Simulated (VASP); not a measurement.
# H15C4N in VASP: further runs, part 2 of 2

VASP 6.6.1. Earlier steps stand in the parts before.

**3. Single point, PBE+D3(BJ)**

Input file INCAR:

```
ALGO = Normal ; EDIFF = 1E-6
ENCUT = 520 ; GGA = PE
GGA_COMPAT = F ; ISIF = 2
ISMEAR = -1 ; IVDW = 12
LASPH = T ; LCHARG = T
LELF = T ; LREAL = Auto
LVHAR = T ; LWAVE = F
NBANDS = 62 ; NELM = 120
PREC = Accurate ; SIGMA = 0.02
```

Input file KPOINTS:

```
k-points
0
Gamma
  1 1 1
```

Input file POSCAR:

```
H15C4N
1.0
    7.6403210000      0.0000000000      0.0000000000
    0.0000000000      7.6403210000      0.0000000000
    0.0000000000      0.0000000000      7.6403210000
N H C
2 30 8
Direct
    0.7733837361      0.3144239620      0.7318017136
    0.6003150915      0.8221120552      0.6709403964
    0.7169332283      0.3933604360      0.8159866582
    0.6726680725      0.2351864536      0.6880600959
    0.8499250228      0.2386810711      0.8088403616
    0.6755475326      0.9232727264      0.6067284346
    0.6450645202      0.7050227340      0.6359156899
    0.4729120674      0.8422290111      0.6523417013
    0.2179358694      0.2897260469      0.7004548631
    0.1563808641      0.0966058887      0.6007208336
    0.3384020122      0.2150825862      0.5172688425
    0.0395271351      0.2453692718      0.3363340362
   -0.0479822772      0.3312688040      0.5230146744
    0.1051919154      0.4609492193      0.4162521444
    0.8103847993      0.8273081720      0.2320190474
    0.9236784685      0.8876852164      0.0424720375
    0.7129543379      0.8032123258      0.0330745266
    0.9167939410      0.5603298605     -0.0618167745
    1.0579005777      0.6109560056      0.1215263076
    0.8437996257      0.5127009716      0.1597576856
    0.5642040433      0.5665861421      0.2377779677
    0.3661626259      0.4754512278      0.3293186242
    0.5569137736      0.3416479491      0.2957205594
    0.3235858808      0.2867157021      0.0638585735
    0.3207980398      0.5033427260      0.0179835376
    0.5190619609      0.3771045745     -0.0208368209
    0.1201912852      0.5964016433      0.8011705267
    0.2750277115      0.6403003225      0.6333503527
    0.2158678935      0.7970214864      0.8087880077
    0.1029799664      0.8682095949      0.5044814217
   -0.0334279149      0.6841466478      0.5103581381
   -0.0664631761      0.8686284254      0.6572367836
    0.2017061849      0.2305007866      0.5671227688
    0.0732299075      0.3193321328      0.4513946469
    0.8357371372      0.7872444103      0.1016842093
    0.9186525016      0.6027233673      0.0793814815
    0.4758700583      0.4536065958      0.2458142793
    0.4092890862      0.4048782767      0.0646046154
    0.1646920332      0.7007951629      0.7147081909
    0.0249204189      0.7843256847      0.5954723630
```

Potentials or basis: VASP PAW PBE potentials, release 64 (N, H, C).

On the command line:

```bash
$ cat potpaw_PBE.64/N/POTCAR potpaw_PBE.64/H/POTCAR potpaw_PBE.64/C/POTCAR > POTCAR
$ mpirun -np 1 vasp_gam > vasp.out
```

OUTCAR:

```text
EDIFF = 1E-6
   ENCUT = 520
   GGA = PE
   ISIF = 2
   ISMEAR = -1
   IVDW = 12
   LASPH = T
   LREAL = Auto
   NELM = 120
   PREC = Accurate
 IVDW          = 12

 ion  position               nearest neighbor table
   1  0.773  0.314  0.732-   3 0.98   5 1.01   4 1.03
   2  0.600  0.822  0.671-   7 0.99   8 1.00   6 1.08
   3  0.717  0.393  0.816-   1 0.98
   4  0.673  0.235  0.688-   1 1.03
   5  0.850  0.239  0.809-   1 1.01
   6  0.676  0.923  0.607-   2 1.08
   7  0.645  0.705  0.636-   2 0.99
   8  0.473  0.842  0.652-   2 1.00
[... 22 lines left out ...]
  31  0.967  0.684  0.510-  40 1.10
  32  0.934  0.869  0.657-  40 1.06
  33  0.202  0.231  0.567-  10 1.11  11 1.12   9 1.12  34 1.49
  34  0.073  0.319  0.451-  12 1.08  13 1.08  14 1.14  33 1.49
  35  0.836  0.787  0.102-  15 1.06  17 1.08  16 1.12  36 1.55
  36  0.919  0.603  0.079-  20 1.09  19 1.11  18 1.13  35 1.55
  37  0.476  0.454  0.246-  22 1.07  21 1.10  23 1.12  38 1.52
  38  0.409  0.405  0.065-  25 1.07  26 1.08  24 1.12  37 1.52
  39  0.165  0.701  0.715-  27 1.09  29 1.10  28 1.14  40 1.54
  40  0.025  0.784  0.595-  32 1.06  31 1.10  30 1.12  39 1.54

  LATTYP: Found a simple cubic cell.
 ALAT       =     7.6403210000

  Lattice vectors:

 A1 = (   7.6403210000,   0.0000000000,   0.0000000000)
 A2 = (   0.0000000000,   7.6403210000,   0.0000000000)
 A3 = (   0.0000000000,   0.0000000000,   7.6403210000)

Analysis of symmetry for initial positions (statically):
=====================================================================
 Subroutine PRICEL returns:
 Original cell was already a primitive cell.

 Routine SETGRP: Setting up the symmetry group for a
 simple cubic supercell.

 Subroutine GETGRP returns: Found  1 space group operations
 (whereof  1 operations were pure point group operations)
 out of a pool of 48 trial point group operations.

The static configuration has the point symmetry C_1 .

[... 187 lines left out ...]
  Thomas-Fermi vector in A             =   2.013219
   LORBIT       =      0    0 simple, 1 ext, 2 COOP (PROOUT), +10 PAW based schemes
   GGA     = PE    functional components
   LHFCALC =     F    Hartree Fock is set to
   AEXX    =    0.0000 exact exchange contribution
   IVDW    =    12    specifies the selected vdW correction
   LEPSILON=     F    determine dielectric tensor
   LRPA    =     F    only Hartree local field effects (RPA)
 non-spin polarized calculation
  energy-cutoff  :      520.00
  volume of cell :      446.00
 maximum number of plane-waves:      5991
 NGX is ok and might be reduce to    60

 number of electron      72.0000003 magnetization

 Free energy of the ion-electron system (eV)
  ---------------------------------------------------
  ext. energy  EPLUGINS =         0.00000000
  ---------------------------------------------------
  free energy    TOTEN  =      -200.09547976 eV

  energy without entropy =     -200.09547976  energy(sigma->0) =     -200.09547976

 E-fermi :  -2.7058     XC(G=0):  -6.0088

 val. band max:       -3.2493138710   @ k =   0.0000   0.0000   0.0000
 cond. band min:       1.1292298957   @ k =   0.0000   0.0000   0.0000
 fundamental gap:      4.3785437666
 Fermi energy:        -2.7057778643

 k-point     1 :       0.0000    0.0000    0.0000
  band No.  band energies     occupation
      1     -19.0347      2.00000
      2     -18.3180      2.00000
      3     -16.1565      2.00000
      4     -16.0102      2.00000
      5     -15.8363      2.00000
      6     -15.7344      2.00000
[... 40 lines left out ...]
     47       4.5446      0.00000
     48       4.7788      0.00000
 [bands above 48 left out]

------------------------ aborting loop because EDIFF is reached ----------------------------------------

 Edisp (eV)   -1.34878

 E8    (eV) :    -0.2913

  FORCE on cell =-STRESS in cart. coord.  units (eV):
  Direction    XX          YY          ZZ          XY          YZ          ZX
  --------------------------------------------------------------------------------------
  -------------------------------------------------------------------------------------
  Total       1.33395    -1.11981     3.51258    -1.94516     1.15342    -0.93586
  in kB       4.79197    -4.02273    12.61832    -6.98763     4.14347    -3.36192
  external pressure =        4.46 kB  Pullay stress =        0.00 kB

 VOLUME and BASIS-vectors are now :
 -----------------------------------------------------------------------------
  energy-cutoff  :      520.00
  volume of cell :      446.00
      direct lattice vectors                 reciprocal lattice vectors
     7.640321000  0.000000000  0.000000000     0.130884553  0.000000000  0.000000000
     0.000000000  7.640321000  0.000000000     0.000000000  0.130884553  0.000000000
     0.000000000  0.000000000  7.640321000     0.000000000  0.000000000  0.130884553

 POSITION                                       TOTAL-FORCE (eV/Angst)
 -----------------------------------------------------------------------------------
      5.90890      2.40230      5.59120        -0.173754     -1.148218     -1.122807
      4.58660      6.28120      5.12620         1.931952      2.707867     -0.027353
      5.47760      3.00540      6.23440        -0.878298      1.402029      1.137220
      5.13940      1.79690      5.25700         0.410787      0.181363      0.115318
      6.49370      1.82360      6.17980         0.342174     -0.462034      0.110262
      5.16140      7.05410      4.63560        -1.282493     -1.756942      0.836572
[... 32 lines left out ...]
      1.25830      5.35430      5.46060         0.510307     -0.227020     -0.306296
      0.19040      5.99250      4.54960         2.373991     -0.674433     -1.260303
 -----------------------------------------------------------------------------------
    total drift:                               -0.000380     -0.007394      0.016238

  FREE ENERGIE OF THE ION-ELECTRON SYSTEM (eV)
  ---------------------------------------------------
  free  energy   TOTEN  =      -201.4442639266 eV

  energy  without entropy=     -201.4442639266  energy(sigma->0) =     -201.44426393
```

It took 2.2 min on 1 thread of Intel Xeon (Emerald Rapids), shared host; peak memory 0.51 GiB.

Results:

```yaml
Free_energy: -201.4443 eV
Pressure: 0.4 GPa
Largest_force: 3.327 eV/Å
Band_gap_on_the_k_mesh: 4.38 eV
Dispersion_energy_per_atom: -0.034 eV
```

Forces on the atoms (eV/Å):
```
N   -0.174 -1.148 -1.123
N    1.932  2.708 -0.027
H   -0.878  1.402  1.137
H    0.411  0.181  0.115
H    0.342 -0.462  0.110
H   -1.282 -1.757  0.837
H    0.068 -0.818 -0.516
H   -0.817 -0.159 -0.361
H   -0.182  0.198 -0.627
H    0.083  0.224 -0.287
H   -0.536  0.127 -0.102
H    0.220 -0.267 -0.831
H   -0.541  0.102  0.308
H    0.055 -1.254  0.063
H    0.080  0.060  1.437
H   -0.204 -0.238  0.212
H   -0.509 -0.220 -0.444
H   -0.104  0.256  0.960
H   -0.536 -0.370 -0.032
H    0.124 -0.570  0.143
H   -0.234  0.158  0.176
H   -0.473  0.323  0.856
H   -0.421  0.566  0.079
H    0.476  0.090  0.280
H   -0.068  0.845 -0.707
H    0.059  0.144 -0.543
H   -0.341 -0.271 -0.233
H   -0.856  0.710  0.692
H    0.340  0.156 -0.264
H   -0.544 -0.181  0.152
H   -0.385  0.110  0.219
H   -0.886  0.360  0.781
C    1.304 -0.916  1.398
C   -0.127  1.774 -0.097
C    1.003  0.029 -1.683
C    0.024  1.106 -0.411
C    1.206 -1.150 -0.625
C   -0.512 -0.944  0.527
C    0.510 -0.227 -0.306
C    2.374 -0.674 -1.260
```

Levels at points of the mesh, in eV from the valence-band top:
| k point | band 32 | band 33 | band 34 | band 35 | band 36 | band 37 | band 38 | band 39 | band 40 | band 41 |
| --- | --- | --- | --- | --- | --- | --- | --- | --- | --- | --- |
| (0.00, 0.00, 0.00) | -2.01 | -1.93 | -1.71 | -0.44 | 0.00 | 4.38 | 6.02 | 6.11 | 6.41 | 6.52 |

Caveat: the k points lie up to 0.82 Å⁻¹ apart; the atoms stand as in a frame of molecular dynamics.

**4. Single point, PBE+D3(BJ)**

INCAR is that of step 3.

KPOINTS is that of step 3.

Input file POSCAR:

```
H15C4N
1.0
    7.6403210000      0.0000000000      0.0000000000
    0.0000000000      7.6403210000      0.0000000000
    0.0000000000      0.0000000000      7.6403210000
N H C
2 30 8
Direct
    0.7281631230      0.2839802150      0.7374428378
    0.5890197545      0.8486030888      0.6733094068
    0.7069990907      0.4154668371      0.7562902135
    0.7081246979      0.2128444603      0.8543227438
    0.8636155470      0.2743732888      0.7200482807
    0.7257941126      0.8677776758      0.6805080572
    0.5492439388      0.8167196116      0.5507752881
    0.5429091265      0.9713597112      0.6906254331
    0.2080409972      0.3085603340      0.6911097060
    0.1783040268      0.1012392019      0.5987444768
    0.3326430918      0.2520574725      0.5253967733
    0.1084247638      0.2195064841      0.3004062264
   -0.0504821721      0.3051049818      0.4464995646
    0.1215655730      0.4251784709      0.3721178731
    0.7328749669      0.8216670478      0.1857513578
    0.8940592941      0.8947922476      0.0353519178
    0.7089100052      0.7877941254     -0.0372890092
    1.0015547776      0.6400647303     -0.0626544356
    1.0077456170      0.5747795152      0.1509229782
    0.8367842136      0.5011569540      0.0172374956
    0.5700545828      0.5549243284      0.1745476401
    0.4425337627      0.4360288004      0.3407841110
    0.6169243413      0.3251826723      0.2039312223
    0.2957336478      0.2523323300      0.0931374480
    0.2674102305      0.4806211676      0.0956766084
    0.4125088462      0.3730209765     -0.0618167745
    0.1671788397      0.5740334732      0.7542615029
    0.2664678618      0.5752245226      0.5526992910
    0.3032856866      0.7396678752      0.7148259870
    0.0956111661      0.8246512156      0.4518003890
   -0.0698923514      0.6935048933      0.5524636988
    0.0201954866      0.8838633874      0.6685975629
    0.2001224818      0.2431573228      0.5676986608
    0.0843812714      0.2929981607      0.4168411249
    0.8075315160      0.7823885934      0.0669212720
    0.9191105976      0.6181677445      0.0451028170
    0.5040625911      0.4258721590      0.2083682086
    0.3581263143      0.3787406314      0.0724184233
    0.2056981637      0.6650898568      0.6495538604
    0.0494612726      0.7786452951      0.5776458869
```

On the command line:

```bash
$ cat potpaw_PBE.64/N/POTCAR potpaw_PBE.64/H/POTCAR potpaw_PBE.64/C/POTCAR > POTCAR
$ mpirun -np 1 vasp_gam > vasp.out
```

Run time: 1.8 min. Hardware: 1 thread of Intel Xeon (Emerald Rapids), shared host; peak memory 0.48 GiB.

It converged, with:

```
Free energy                : -201.1116 eV
Pressure                   : 0.0 GPa
Largest force              : 2.524 eV/Å
Band gap on the k mesh     : 4.47 eV
Dispersion energy per atom : -0.034 eV
```

Forces in eV/Å, atoms in the order of the input:
```
N    0.991 -0.773  0.677
N    1.224  0.152  0.631
H   -0.162 -0.368  0.330
H   -0.037  1.071 -0.891
H   -0.842  0.054 -0.035
H   -1.246 -0.450 -0.607
H    0.397 -0.221 -0.336
H   -0.314  0.570  0.135
H   -0.892  0.887  0.647
H    0.168  0.567 -0.019
H    1.254 -0.184 -0.469
H   -0.073 -1.050 -0.481
H   -1.376 -0.318  0.190
H   -0.082  0.171  0.123
H    0.630 -0.757  0.071
H   -0.163  0.066  0.318
H   -0.077 -0.228 -0.126
H    0.865  0.081 -1.412
H   -0.374  0.536  0.214
H    0.274  0.332  0.021
H   -0.759 -0.878  0.270
H    0.645 -0.147 -0.481
H   -1.191  0.885  0.451
H   -0.022 -0.224  0.346
H   -1.281  0.813 -0.636
H   -0.300  0.425  0.193
H   -0.411  0.035 -0.065
H   -0.168  0.696  0.012
H    0.962  0.901  0.066
H   -0.253  0.668 -0.381
H    0.782  0.701  0.248
H   -0.158  0.311  0.031
C    0.037 -2.512 -0.245
C    0.813  2.092  0.324
C    0.104  1.203 -0.329
C   -1.273 -1.070  1.472
C    1.039 -0.675 -0.598
C    2.008 -0.243  0.310
C   -1.344 -0.867 -0.025
C    0.605 -2.251  0.058
```

Stress tensor (GPa, compression positive):
```
-0.39 -0.03 -0.62
-0.03 -0.20  0.10
-0.62  0.10  0.61
```

Levels at points of the mesh, in eV from the valence-band top:
| k point | band 34 | band 35 | band 36 | band 37 | band 38 | band 39 |
| --- | --- | --- | --- | --- | --- | --- |
| (0.00, 0.00, 0.00) | -1.66 | -0.39 | 0.00 | 4.47 | 6.23 | 6.33 |

Caveat: the k points lie up to 0.82 Å⁻¹ apart; the atoms stand as in a frame of molecular dynamics.

**5. The runs side by side**

```csv
cell,gap on the mesh (eV),pressure (GPa),largest force (eV/Å)
"as given, atomic positions A",4.70,0.1,2.45
"as given, atomic positions B",4.38,0.4,3.33
"as given, atomic positions C",4.47,0.0,2.52
```

Alike in all rows: task single point; level PBE+D3(BJ); potentials or basis VASP PAW PBE potentials, release 64 (N, H, C); no spin polarisation; k mesh 1 × 1 × 1; cutoff (eV) 520; smearing fermi-dirac 0.02 eV.

Caveats: all runs use coarse meshes; the atoms stand as in a frame of molecular dynamics.

Total energies depend on the potentials used, so only differences within one code and one set of settings carry meaning.
